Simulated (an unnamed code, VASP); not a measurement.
# Two plane-wave programs on FePt

POSCAR

```
FePt
1.0
    2.7318475101      2.7318475101      0.0000000000
   -2.7318475101      2.7318475101      0.0000000000
    0.0000000000      0.0000000000      3.7261669364
Fe Pt
2 2
Direct
    0.0000000000      0.0000000000      0.0000000000
    0.5000000000      0.5000000000      0.0000000000
    0.5000000000      0.0000000000      0.5000000000
    1.0000000000      0.5000000000      0.5000000000
```

INCAR.step1

```
ALGO = Normal ; EDIFF = 1E-4
ENCUT = 520 ; GGA = PE
ISMEAR = 0 ; ISPIN = 2
LASPH = T ; LCHARG = F
LMAXMIX = 4 ; LREAL = F
LWAVE = T ; MAGMOM = 2.5 -2.5 0 0
NBANDS = 30 ; NELM = 150
PREC = Accurate ; SIGMA = 0.05
```

Contents of INCAR.step2:

```
ALGO = Normal ; EDIFF = 1E-6
ENCUT = 520 ; ISIF = 2
ISMEAR = 0 ; ISPIN = 2
ISTART = 1 ; LASPH = T
LCHARG = F ; LMAXMIX = 4
LMIXTAU = T ; LORBIT = 11
LREAL = F ; LWAVE = F
MAGMOM = 2.5 -2.5 0 0 ; METAGGA = R2SCAN
NBANDS = 30 ; NELM = 150
PREC = Accurate ; SIGMA = 0.05
```

KPOINTS

```
k-points
0
Gamma
  10 10 10
```

Input for the unnamed code:

```yaml
crystal:
  lattice:
    - [2.7318475101, 2.7318475101, 0.0]
    - [-2.7318475101, 2.7318475101, 0.0]
    - [0.0, 0.0, 3.7261669364]
  atoms:
    - { symbol: Fe, position: [0.0, 0.0, 0.0], spin: 2.5 }
    - { symbol: Pt, position: [0.5, 0.0, 0.5] }
    - { symbol: Fe, position: [0.5, 0.5, 0.0], spin: -2.5 }
    - { symbol: Pt, position: [1.0, 0.5, 0.5] }
basis:
  ecutwfc: 500
  ecutrho_ratio: 4
kpoints:
  mp_grid: { grid: [10, 10, 10] }
hamiltonian:
  xc: r2scan
scf:
  occupations: { method: gaussian, width: 0.05 }
  lower_state_search: "off"
output:
  forces: true
  stress: true
  eigenvalues: true
  populations: true
magnetization:
  spin_polarized: true
```

Alike in both runs: task single point; functional r2SCAN; k mesh 10 × 10 × 10; occupations gaussian, width 0.05 eV; collinear spin.

|  | VASP | unnamed code |
| --- | --- | --- |
| version | VASP 6.6.1 | unnamed code |
| potentials or method | VASP PAW PBE potentials, release 64 (Fe, Pt) | scalar-relativistic, plane waves, PAW |
| plane-wave cutoff (eV) | 520 | 500 |
| valence electrons in the cell | 36 | 68 |

|  | VASP | unnamed code | unnamed code less VASP |
| --- | --- | --- | --- |
| gap on the k mesh at the Fermi level (eV) | none | none | - |
| pressure (GPa) | 1.6 | 1.5 | -0.12 |
| net moment per atom (μB) | 0.00 | 0.00 | 0.000 |
| size of the moment on the site where the two differ most (μB) | 3.21 | 3.22 | +0.010 |

VASP's potentials were made for PBE, not for r2SCAN. Site moments also hang on the region over which each program counts them. A gap of «none» marks a metal or a gap that the smearing closes. VASP's potentials hold 36 valence electrons a cell and the unnamed code's 68, so a difference there can come from the potentials and not from the codes. The unnamed code's warnings: stability check not made.

Neither program's run includes spin-orbit coupling.

Cost of the runs:

|  | unnamed code | VASP |
| --- | --- | --- |
| wall time | 62 s | not given |
| run on | 2 threads | 1 core |
| processor | Arm Neoverse V1 | virtual AMD Turin |
| launch command | `dft run input.yaml --threads 2 --pin off --max-ram 5120MiB --backend cpu --events-out ev --progress --plain --runs-dir out` | `mpirun -np 1 vasp_std > vasp.out` |

Each run was timed once on a shared host, so it is rough. A run may also have computed things that aren't shown. The unnamed code was a development build. These times show the scale of the cost.
